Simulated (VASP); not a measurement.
# CdS (P6_3mc) in VASP: further runs

Runs on CdS. Level: r2SCAN. Tasks: single point.

Everything below comes from runs of VASP 6.6.1. Logs are shortened: lines on timing, memory, paths and dates and some standing lists are left out, and cuts for length are marked.

**1. The cell of the first run**

The structure is hexagonal, space group P6_3mc (No. 186). The conventional cell has a = 4.238 Å, b = 4.238 Å, c = 6.412 Å, α = 90.00°, β = 90.00°, γ = 120.00°. Cd (site symmetry 3m) has 4 S at 2.47 to 2.56 Å within 3.3 Å. Within 3.3 Å of S (site symmetry 3m) lie 4 Cd at 2.47 to 2.56 Å.

**2. Single point, r2SCAN (strain +0.025 along x and y, -0.050 along z)**

The input, POSCAR:

```
CdS
1.0
    4.2381691835      0.0000000000      0.0000000000
   -2.1190845917      3.6703621784      0.0000000000
    0.0000000000      0.0000000000      6.4115500000
Cd S
2 2
Direct
    0.3333333333      0.6666666667      0.0000000000
    0.6666666667      0.3333333333      0.5000000000
    0.3333333333      0.6666666667      0.3850000000
    0.6666666667      0.3333333333      0.8850000000
```

The input, INCAR.step1:

```
PREC = Accurate
ENCUT = 520
ISMEAR = 0
SIGMA = 0.05
LREAL = False
LASPH = True
NELM = 60
NBANDS = 26
GGA = PE
ALGO = Normal
EDIFF = 1E-4
LWAVE = True
LCHARG = False
```

The input, INCAR.step2:

```
PREC = Accurate
ENCUT = 520
EDIFF = 1E-6
ISMEAR = 0
SIGMA = 0.05
LREAL = False
LASPH = True
NELM = 60
ALGO = Normal
ISIF = 2
LWAVE = False
LCHARG = False
METAGGA = R2SCAN
LMIXTAU = True
NBANDS = 26
ISTART = 1
```

The input, KPOINTS:

```
Automatic mesh
0
Gamma
  12 12 4
```

Potentials or basis: VASP PAW PBE potentials, release 64 (Cd, S).

Launch:

```console
$ cat potpaw_PBE.64/Cd/POTCAR potpaw_PBE.64/S/POTCAR > POTCAR
$ cp INCAR.step1 INCAR
$ mpirun -np 1 vasp_std > vasp.out
$ cp INCAR.step2 INCAR
$ mpirun -np 1 vasp_std > vasp.out
```

OUTCAR:

```text
PREC = Accurate
   ENCUT = 520
   EDIFF = 1E-6
   ISMEAR = 0
   LREAL = False
   LASPH = True
   NELM = 60
   ISIF = 2
   METAGGA = R2SCAN
   ISTART = 1

 ion  position               nearest neighbor table
   1  0.333  0.667  0.000-   3 2.47   4 2.56   4 2.56   4 2.56
   2  0.667  0.333  0.500-   4 2.47   3 2.56   3 2.56   3 2.56
   3  0.333  0.667  0.385-   1 2.47   2 2.56   2 2.56   2 2.56
   4  0.667  0.333  0.885-   2 2.47   1 2.56   1 2.56   1 2.56

  LATTYP: Found a hexagonal cell.
 ALAT       =     4.2381691835
 C/A-ratio  =     1.5128112452

  Lattice vectors:

 A1 = (   4.2381691835,   0.0000000000,   0.0000000000)
 A2 = (  -2.1190845917,   3.6703621784,   0.0000000000)
 A3 = (   0.0000000000,   0.0000000000,   6.4115500000)

Analysis of symmetry for initial positions (statically):
=====================================================================
 Subroutine PRICEL returns:
 Original cell was already a primitive cell.

 Routine SETGRP: Setting up the symmetry group for a
 hexagonal supercell.

 Subroutine GETGRP returns: Found 12 space group operations
 (whereof  6 operations were pure point group operations)
 out of a pool of 24 trial point group operations.

The static configuration has the point symmetry C_3v.
 The point group associated with its full space group is C_6v.

Analysis of symmetry for dynamics (positions and initial velocities):
=====================================================================
 Subroutine PRICEL returns:
 Original cell was already a primitive cell.

 Routine SETGRP: Setting up the symmetry group for a
 hexagonal supercell.

 Subroutine GETGRP returns: Found 12 space group operations
 (whereof  6 operations were pure point group operations)
 out of a pool of 24 trial point group operations.

The dynamic configuration has the point symmetry C_3v.
 The point group associated with its full space group is C_6v.

 Subroutine INISYM returns: Found 12 space group operations
 (whereof  6 operations are pure point group operations),
 and found     1 'primitive' translations

----------------------------------------------------------------------------------------

                                     Primitive cell

  volume of cell :      99.7356

  direct lattice vectors                    reciprocal lattice vectors
[... 83 lines left out ...]
   ISTART =      1    job   : 0-new  1-cont  2-samecut
   ICHARG =      0    charge: 1-file 2-atom 10-const
   ISPIN  =      1    spin polarized calculation?
   LNONCOLLINEAR =      F non collinear calculations
   LSORBIT =      F    spin-orbit coupling
   LASPH  =      T    aspherical Exc in radial PAW
   ENCUT  =  520.0 eV  38.22 Ry    6.18 a.u.   7.88  7.88 11.92*2*pi/ulx,y,z
   NELM   =     60;   NELMIN=  2; NELMDL=  0     # of ELM steps
   EDIFF  = 0.1E-05   stopping-criterion for ELM
   LREAL  =      F    real-space projection
   EDIFFG = 0.1E-04   stopping-criterion for IOM
   NSW    =      0    number of steps for IOM
   IBRION =     -1    ionic relax: 0-MD 1-quasi-New 2-CG
   NFREE  =      0    steps in history (QN), initial steepest desc. (CG)
   ISIF   =      2    stress and relaxation
   ISYM   =      2    0-nonsym 1-usesym 2-fastsym
   POTIM  = 0.5000    time-step for ionic-motion
   TEBEG  =    0.0;   TEEND  =   0.0 temperature during run
   PSTRESS=    0.0 pullay stress
   NELECT =      36.0000    total number of electrons
   NUPDOWN=      -1.0000    fix difference up-down
   EMIN   =  10.00;   EMAX   =-10.00  energy-range for DOS
   EFERMI =   0.00;   METHOD = LEGACY
   ISMEAR =     0;   SIGMA  =   0.05  broadening in eV -4-tet -1-fermi 0-gaus
   EFERMI_NEDOS =   21; number of points for ismear=-14 and -15
   IALGO  =     38    algorithm
   IMIX   =      4    mixing-type and parameters
     AMIX     =   0.40;   BMIX     =  1.00
     AMIX_MAG =   1.60;   BMIX_MAG =  1.00
  volume/ion in A,a.u.               =      24.93       168.26
  Fermi-wavevector in a.u.,A,eV,Ry     =   1.165625  2.202712 18.485991  1.358682
  Thomas-Fermi vector in A             =   2.302149
   LORBIT       =      0    0 simple, 1 ext, 2 COOP (PROOUT), +10 PAW based schemes
   METAGGA = R2SCAN    functional components
   LHFCALC =     F    Hartree Fock is set to
   AEXX    =    0.0000 exact exchange contribution
   IVDW    =     0    specifies the selected vdW correction
   LEPSILON=     F    determine dielectric tensor
   LRPA    =     F    only Hartree local field effects (RPA)
 non-spin polarized calculation
 Gauss-broadening in eV      SIGMA  =   0.05
  energy-cutoff  :      520.00
  volume of cell :       99.74
 maximum number of plane-waves:      2730
 NGX is ok and might be reduce to    32

 number of electron      36.0000009 magnetization

 Free energy of the ion-electron system (eV)
  ---------------------------------------------------
  ext. energy  EPLUGINS =         0.00000000
  ---------------------------------------------------
  free energy    TOTEN  =       -59.30171347 eV

  energy without entropy =      -59.30171347  energy(sigma->0) =      -59.30171347

 E-fermi :   1.2892     XC(G=0):  -9.6975

 val. band max:        1.0471801346   @ k =   0.0000   0.0000   0.0000
 cond. band min:       2.6843182930   @ k =   0.0000   0.0000   0.0000
 fundamental gap:      1.6371381584
 Fermi energy:         1.2891818641

 k-point     1 :       0.0000    0.0000    0.0000
  band No.  band energies     occupation
      1     -11.8400      2.00000
      2     -11.3515      2.00000
      3      -6.9269      2.00000
      4      -6.8949      2.00000
      5      -6.8949      2.00000
      6      -6.7934      2.00000
[... 685 lines left out ...]
     25       9.6045      0.00000
     26      10.5193      0.00000

 [... further k-points ...]
[... 5 lines left out ...]
  --------------------------------------------------------------------------------------
  -------------------------------------------------------------------------------------
  Total       -0.2365078     -0.2365078      3.5365976     -0.0000000      0.0000000      0.0000000
  in kB       -3.7993186     -3.7993186     56.8127724     -0.0000000      0.0000000      0.0000000
  external PRESSURE =      16.4047117 kB  Pullay stress =       0.0000000 kB

 VOLUME and BASIS-vectors are now :
 -----------------------------------------------------------------------------
  energy-cutoff  :      520.00
  volume of cell :       99.74
      direct lattice vectors                 reciprocal lattice vectors
     4.238169184  0.000000000  0.000000000     0.235950939  0.136226338  0.000000000
    -2.119084592  3.670362178  0.000000000     0.000000000  0.272452677  0.000000000
     0.000000000  0.000000000  6.411550000     0.000000000  0.000000000  0.155968526

 POSITION                                       TOTAL-FORCE (eV/Angst)
 -----------------------------------------------------------------------------------
     -0.00000      2.44691      0.00000         0.000000      0.000000     -0.382132
      2.11908      1.22345      3.20578        -0.000000      0.000000     -0.382132
     -0.00000      2.44691      2.46845         0.000000     -0.000000      0.382132
      2.11908      1.22345      5.67422         0.000000      0.000000      0.382132
 -----------------------------------------------------------------------------------
    total drift:                               -0.000000     -0.000000     -0.001177

  FREE ENERGIE OF THE ION-ELECTRON SYSTEM (eV)
  ---------------------------------------------------
  free  energy   TOTEN  =       -59.3017134679 eV

  energy  without entropy=      -59.3017134679  energy(sigma->0) =      -59.30171347
```

It took 3.9 min on 1 thread of Intel Xeon Platinum 8559C (Emerald Rapids), shared host; peak memory 0.3 GiB.

Results:

| Property | Result |
| --- | --- |
| Free energy | -59.3017 eV |
| Pressure | 1.6 GPa |
| Largest force | 0.382 eV/Å |
| Band gap on the k mesh | 1.64 eV |

Forces in eV/Å, atoms in the order of the input:
```
Cd   0.000  0.000 -0.382
Cd   0.000  0.000 -0.382
S    0.000  0.000  0.382
S    0.000  0.000  0.382
```

Caveat: the cell differs from its parent crystal (strain +0.025 along x and y, -0.050 along z); the stress differs along the axes, from -0 to 6 GPa; the PAW data sets were made with another functional, which shifts forces and pressure a little.

**3. Single point, r2SCAN (strain +0.000 along x and y, +0.025 along z)**

The input, POSCAR:

```
CdS
1.0
    4.1347992034      0.0000000000      0.0000000000
   -2.0673996017      3.5808411497      0.0000000000
    0.0000000000      0.0000000000      6.9177250000
Cd S
2 2
Direct
    0.3333333333      0.6666666667      0.0000000000
    0.6666666667      0.3333333333      0.5000000000
    0.3333333333      0.6666666667      0.3850000000
    0.6666666667      0.3333333333      0.8850000000
```

The input, INCAR.step1:

```
SYSTEM = CdS
ALGO = Normal ; EDIFF = 1E-4
ENCUT = 520 ; GGA = PE
ISMEAR = 0 ; LASPH = .True.
LCHARG = .False. ; LREAL = .False.
LWAVE = .True. ; NBANDS = 26
NELM = 80 ; PREC = Accurate
SIGMA = 0.05
```

The input, INCAR.step2:

```
SYSTEM = CdS
ALGO = Normal ; EDIFF = 1E-6
ENCUT = 520 ; ISIF = 2
ISMEAR = 0 ; ISTART = 1
LASPH = .True. ; LCHARG = .True.
LELF = .True. ; LMIXTAU = .True.
LREAL = .False. ; LVHAR = .True.
LWAVE = .False. ; METAGGA = R2SCAN
NBANDS = 26 ; NELM = 80
PREC = Accurate ; SIGMA = 0.05
```

The input, KPOINTS:

```
k-points
0
Gamma
  12 12 4
  0 0 0
```

Potentials or basis: VASP PAW PBE potentials, release 64 (Cd, S).

Launch:

```console
$ cat potpaw_PBE.64/Cd/POTCAR potpaw_PBE.64/S/POTCAR > POTCAR
$ cp INCAR.step1 INCAR
$ mpirun -np 1 vasp_std > vasp.out
$ cp INCAR.step2 INCAR
$ mpirun -np 1 vasp_std > vasp.out
```

Run time: 4.7 min. Hardware: 1 thread of Intel Xeon Platinum 8559C (Emerald Rapids), shared host; peak memory 0.31 GiB.

The run converged. Its results:

- Free energy: -59.3337 eV
- Pressure: 0.2 GPa
- Largest force: 0.371 eV/Å
- Band gap on the k mesh: 1.59 eV

Forces on the atoms (eV/Å):
```
Cd   0.000  0.000  0.371
Cd   0.000  0.000  0.371
S    0.000  0.000 -0.371
S    0.000  0.000 -0.371
```

Stress tensor (GPa, compression positive):
```
 1.57  0.00  0.00
 0.00  1.57  0.00
 0.00  0.00 -2.65
```

Levels at points of the mesh, in eV from the valence-band top:
```
           k point  band 16  band 17  band 18  band 19  band 20  band 21
(0.00, 0.00, 0.00)    -0.11     0.00     0.00     1.59     3.25     7.04
(0.50, 0.00, 0.00)    -1.79    -1.20    -0.85     4.07     4.30     5.33
(0.00, 0.00, 0.50)    -0.32    -0.32    -0.32     3.22     3.22     6.45
(0.50, 0.00, 0.50)    -1.34    -1.32    -1.32     3.83     3.83     5.66
```

Caveat: the cell differs from its parent crystal (strain +0.000 along x and y, +0.025 along z); the PAW data sets were made with another functional, which shifts forces and pressure a little. A k mesh can miss the band edges.

**4. Single point, r2SCAN (strain +0.050 along x and y, -0.050 along z)**

The input, POSCAR:

```
CdS
1.0
    4.3415391636      0.0000000000      0.0000000000
   -2.1707695818      3.7598832072      0.0000000000
    0.0000000000      0.0000000000      6.4115500000
Cd S
2 2
Direct
    0.3333333333      0.6666666667      0.0000000000
    0.6666666667      0.3333333333      0.5000000000
    0.3333333333      0.6666666667      0.3850000000
    0.6666666667      0.3333333333      0.8850000000
```

The input, INCAR.step1:

```
SYSTEM = CdS
  PREC = Accurate
  ENCUT = 520
  ISMEAR = 0
  SIGMA = 0.05
  LREAL = .False.
  LASPH = .True.
  NELM = 100
  NBANDS = 26
  GGA = PE
  ALGO = Normal
  EDIFF = 1E-4
  LWAVE = .True.
  LCHARG = .False.
```

The input, INCAR.step2:

```
SYSTEM = CdS
  PREC = Accurate
  ENCUT = 520
  EDIFF = 1E-7
  ISMEAR = 0
  SIGMA = 0.05
  LREAL = .False.
  LASPH = .True.
  NELM = 100
  ALGO = Normal
  ISIF = 2
  LWAVE = .False.
  LCHARG = .False.
  METAGGA = R2SCAN
  LMIXTAU = .True.
  NBANDS = 26
  ISTART = 1
```

The input, KPOINTS:

```
Automatic mesh
0
Gamma
  12 12 4
  0 0 0
```

Potentials or basis: VASP PAW PBE potentials, release 64 (Cd, S).

Launch:

```console
$ cat potpaw_PBE.64/Cd/POTCAR potpaw_PBE.64/S/POTCAR > POTCAR
$ cp INCAR.step1 INCAR
$ mpirun -np 1 vasp_std > vasp.out
$ cp INCAR.step2 INCAR
$ mpirun -np 1 vasp_std > vasp.out
```

OUTCAR:

```text
SYSTEM = CdS
   PREC = Accurate
   ENCUT = 520
   EDIFF = 1E-7
   ISMEAR = 0
   LREAL = .False.
   LASPH = .True.
   NELM = 100
   ISIF = 2
   METAGGA = R2SCAN
   ISTART = 1

 ion  position               nearest neighbor table
   1  0.333  0.667  0.000-   3 2.47   4 2.61   4 2.61   4 2.61
   2  0.667  0.333  0.500-   4 2.47   3 2.61   3 2.61   3 2.61
   3  0.333  0.667  0.385-   1 2.47   2 2.61   2 2.61   2 2.61
   4  0.667  0.333  0.885-   2 2.47   1 2.61   1 2.61   1 2.61

  LATTYP: Found a hexagonal cell.
 ALAT       =     4.3415391636
 C/A-ratio  =     1.4767919299

  Lattice vectors:

 A1 = (   4.3415391636,   0.0000000000,   0.0000000000)
 A2 = (  -2.1707695818,   3.7598832072,   0.0000000000)
 A3 = (   0.0000000000,   0.0000000000,   6.4115500000)

Analysis of symmetry for initial positions (statically):
=====================================================================
 Subroutine PRICEL returns:
 Original cell was already a primitive cell.

 Routine SETGRP: Setting up the symmetry group for a
 hexagonal supercell.

 Subroutine GETGRP returns: Found 12 space group operations
[... 165 lines left out ...]
  ext. energy  EPLUGINS =         0.00000000
  ---------------------------------------------------
  free energy    TOTEN  =       -59.23828482 eV

  energy without entropy =      -59.23828482  energy(sigma->0) =      -59.23828482

 E-fermi :   0.9037     XC(G=0):  -9.4586

 val. band max:        0.6584657556   @ k =   0.0000   0.0000   0.0000
 cond. band min:       2.1615193928   @ k =   0.0000   0.0000   0.0000
 fundamental gap:      1.5030536372
 Fermi energy:         0.9036598416

 k-point     1 :       0.0000    0.0000    0.0000
  band No.  band energies     occupation
      1     -11.9539      2.00000
      2     -11.4945      2.00000
      3      -7.1943      2.00000
      4      -7.1347      2.00000
      5      -7.1347      2.00000
      6      -7.0369      2.00000
[... 685 lines left out ...]
     25       9.1595      0.00000
     26       9.9255      0.00000

 [... further k-points ...]
[... 5 lines left out ...]
  --------------------------------------------------------------------------------------
  -------------------------------------------------------------------------------------
  Total       -2.3548675     -2.3548675      2.6873639      0.0000000      0.0000000      0.0000000
  in kB      -36.0492262    -36.0492262     41.1392097      0.0000000      0.0000000      0.0000000
  external PRESSURE =     -10.3197476 kB  Pullay stress =       0.0000000 kB

 VOLUME and BASIS-vectors are now :
 -----------------------------------------------------------------------------
  energy-cutoff  :      520.00
  volume of cell :      104.66
      direct lattice vectors                 reciprocal lattice vectors
     4.341539164  0.000000000  0.000000000     0.230333060  0.132982854  0.000000000
    -2.170769582  3.759883207  0.000000000     0.000000000  0.265965708  0.000000000
     0.000000000  0.000000000  6.411550000     0.000000000  0.000000000  0.155968526

 POSITION                                       TOTAL-FORCE (eV/Angst)
 -----------------------------------------------------------------------------------
     -0.00000      2.50659      0.00000        -0.000000     -0.000000     -0.503577
      2.17077      1.25329      3.20578         0.000000      0.000000     -0.503577
     -0.00000      2.50659      2.46845        -0.000000      0.000000      0.503577
      2.17077      1.25329      5.67422        -0.000000      0.000000      0.503577
 -----------------------------------------------------------------------------------
    total drift:                               -0.000000      0.000000     -0.000777

  FREE ENERGIE OF THE ION-ELECTRON SYSTEM (eV)
  ---------------------------------------------------
  free  energy   TOTEN  =       -59.2382848226 eV

  energy  without entropy=      -59.2382848226  energy(sigma->0) =      -59.23828482
```

It took 4.2 min on 1 thread of Intel Xeon Platinum 8559C (Emerald Rapids), shared host; peak memory 0.31 GiB.

Results:

| Quantity | Value |
| --- | --- |
| Free energy | -59.2383 eV |
| Pressure | -1.0 GPa |
| Largest force | 0.504 eV/Å |
| Band gap on the k mesh | 1.50 eV |

Forces on the atoms (eV/Å):
```
Cd   0.000  0.000 -0.504
Cd   0.000  0.000 -0.504
S    0.000  0.000  0.504
S    0.000  0.000  0.504
```

Levels at points of the mesh, in eV from the valence-band top:
```tsv
k point	band 16	band 17	band 18	band 19	band 20	band 21
(0.00, 0.00, 0.00)	-0.13	-0.13	0.00	1.50	2.60	6.57
(0.50, 0.00, 0.00)	-2.02	-1.21	-0.72	3.79	4.07	5.76
(0.00, 0.00, 0.50)	-0.58	-0.58	-0.58	3.04	3.04	6.85
(0.50, 0.00, 0.50)	-1.41	-1.02	-1.02	3.92	3.92	5.86
```

Caveat: the cell differs from its parent crystal (strain +0.050 along x and y, -0.050 along z); the stress differs along the axes, from -4 to 4 GPa; the PAW data sets were made with another functional, which shifts forces and pressure a little.

(Continued in part 2 of 2.)
